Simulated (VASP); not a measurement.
Write the native input for VASP 6.6.1 that does the following.

```
Task                   : relaxation of the atoms
Functional             : PBE
Potentials or basis    : VASP PAW PBE potentials, release 64 (Ga_d, P)
Cutoff                 : 450 eV
k mesh                 : 9 × 9 × 9
Occupations            : gaussian, width 0.02 eV
Spin                   : no spin polarisation
Dipole correction      : no
Further INCAR settings : ALGO = Normal; EDIFF = 1e-07; IBRION = 2; EDIFFG = -0.002; NSW = 60
```

The structure of GaP lies in POSCAR:

```
GaP
1.0
    0.0425494539      2.7867668393      2.7867668393
    2.7867668393      0.0425494539      2.7867668393
    2.7867668393      2.7867668393      0.0425494539
Ga P
1 1
Direct
    0.0008765781      0.0008765781      0.0008765781
    0.2491234219      0.2491234219      0.2491234219
```

This cell differs from its parent crystal: strained cell.

The input as run:

INCAR

```
PREC = Accurate
ENCUT = 450
EDIFF = 1E-7
ISMEAR = 0
SIGMA = 0.02
LREAL = False
LASPH = True
NELM = 120
ALGO = Normal
ISIF = 2
LWAVE = False
LCHARG = False
GGA = PE
IBRION = 2
NSW = 60
EDIFFG = -0.002
GGA_COMPAT = False
NELMIN = 4
```

KPOINTS

```
Automatic mesh
0
Gamma
  9 9 9
```

Potentials or basis: VASP PAW PBE potentials, release 64 (Ga_d, P).

Command:

```console
$ cat potpaw_PBE.64/Ga_d/POTCAR potpaw_PBE.64/P/POTCAR > POTCAR
$ mpirun -np 1 vasp_std > vasp.out
```

It gave:

```yaml
Energy_gained_by_relaxing: 0.0 meV/atom
Ionic_steps: 2
Pressure_after_relaxing: -1.1 GPa
Band_gap_on_the_k_mesh: 1.39 eV
```

Caveat: the cell differs from its parent crystal (strained cell).

It took 77 s on 1 thread of Oxide Virtual Turin-like Processor, on a shared host, peak memory 0.15 GiB.
